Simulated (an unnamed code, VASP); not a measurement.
# PtS2 in VASP and in the unnamed code

Contents of POSCAR:

```
PtS2
1.0
    3.5478349487      0.0000000000      0.0000000000
   -1.7739174743      3.0110648901      0.0000000000
    0.0000000000      0.0000000000      5.5956922260
Pt S
1 2
Direct
    0.0000000000      0.0000000000      0.0000000000
    0.3333333333      0.6666666667      0.2204225226
    0.6666666667      0.3333333333      0.7795774774
```

The input INCAR.step1:

```
SYSTEM = PtS2
PREC     = Accurate       ! precision mode
ENCUT    = 550            ! plane-wave cutoff, eV
ISMEAR   = 0              ! smearing method
SIGMA    = 0.05           ! smearing width, eV
LREAL    = .False.        ! projectors in reciprocal space
LASPH    = .True.         ! aspherical terms in the spheres
NELM     = 120            ! most SCF steps
NBANDS   = 18             ! bands
GGA      = PE             ! functional
ALGO     = Normal         ! electronic algorithm
EDIFF    = 1E-5           ! SCF threshold, eV
LWAVE    = .True.         ! write WAVECAR
LCHARG   = .False.        ! write CHGCAR
GGA_COMPAT= .False.
```

File INCAR.step2:

```
SYSTEM = PtS2
PREC     = Accurate       ! precision mode
ENCUT    = 550            ! plane-wave cutoff, eV
EDIFF    = 1E-6           ! SCF threshold, eV
ISMEAR   = 0              ! smearing method
SIGMA    = 0.05           ! smearing width, eV
LREAL    = .False.        ! projectors in reciprocal space
LASPH    = .True.         ! aspherical terms in the spheres
NELM     = 120            ! most SCF steps
ALGO     = Normal         ! electronic algorithm
ISIF     = 2              ! what is computed and relaxed
LWAVE    = .False.        ! write WAVECAR
LCHARG   = .True.         ! write CHGCAR
METAGGA  = R2SCAN         ! meta-GGA
LMIXTAU  = .True.       
LELF     = .True.         ! ELF
LVHAR    = .True.       
NBANDS   = 18             ! bands
ISTART   = 1            
GGA_COMPAT= .False.
```

File KPOINTS:

```
regular mesh
0
Gamma
  8 8 4
  0 0 0
```

Input for the unnamed code:

```yaml
crystal:
  lattice:
    - [3.5478349487, 0.0, 0.0]
    - [-1.7739174743, 3.0110648901, 0.0]
    - [0.0, 0.0, 5.595692226]
  atoms:
    - { symbol: Pt, position: [0.0, 0.0, 0.0] }
    - { symbol: S, position: [0.3333333333, 0.6666666667, 0.2204225226] }
    - { symbol: S, position: [0.6666666667, 0.3333333333, 0.7795774774] }
basis:
  ecutwfc: 500
  ecutrho_ratio: 4
kpoints:
  mp_grid: { grid: [8, 8, 4] }
hamiltonian:
  xc: r2scan
scf:
  occupations: { method: gaussian, width: 0.05 }
output:
  forces: true
  stress: true
  eigenvalues: true
```

Change from the starting cell: strain e2 = -0.02, atoms carried along.

Alike in both runs: task single point; functional r2SCAN; k mesh 8 × 8 × 4; occupations gaussian, width 0.05 eV; no spin polarisation.

|  | VASP | unnamed code |
| --- | --- | --- |
| version | VASP 6.6.1 | unnamed code |
| potentials or method | VASP PAW PBE potentials, release 64 (Pt, S) | scalar-relativistic, plane waves, PAW |
| plane-wave cutoff (eV) | 550 | 500 |
| valence electrons in the cell | 22 | 30 |

```csv
,VASP,unnamed code,unnamed code less VASP
gap on the k mesh at the Fermi level (eV),1.33,1.34,+0.008
least direct gap on the mesh (eV),1.43,1.43,+0.006
pressure (GPa),3.1,3.2,+0.06
"traceless stress, the component that is largest in VASP (GPa)",2.44,2.43,-0.009
rms of the force components (eV/Å),0.143,0.145,+0.0019
```

VASP's potentials were made for PBE, not for r2SCAN. Atom by atom the forces differ by 0.002 eV/Å (rms over components). VASP's potentials hold 22 valence electrons a cell and the unnamed code's 30, so a difference there can come from the potentials and not from the codes.

Neither program's run includes spin-orbit coupling.

Run times:

|  | VASP | unnamed code |
| --- | --- | --- |
| wall time | not given | 2.7 s |
| run on | 1 core | 4 threads |
| processor | Intel Xeon 6975P-C (Granite Rapids) | Arm Neoverse V2 |
| launch command | `mpirun -np 1 vasp_std > vasp.out` | `dft run input.yaml --threads 4 --pin off --max-ram 7168MiB --backend cpu --events-out ev --progress --plain --runs-dir out` |

Each time is that of a single run on a shared host, so it is rough. A run may also have computed things that aren't shown. The unnamed code was a development build.
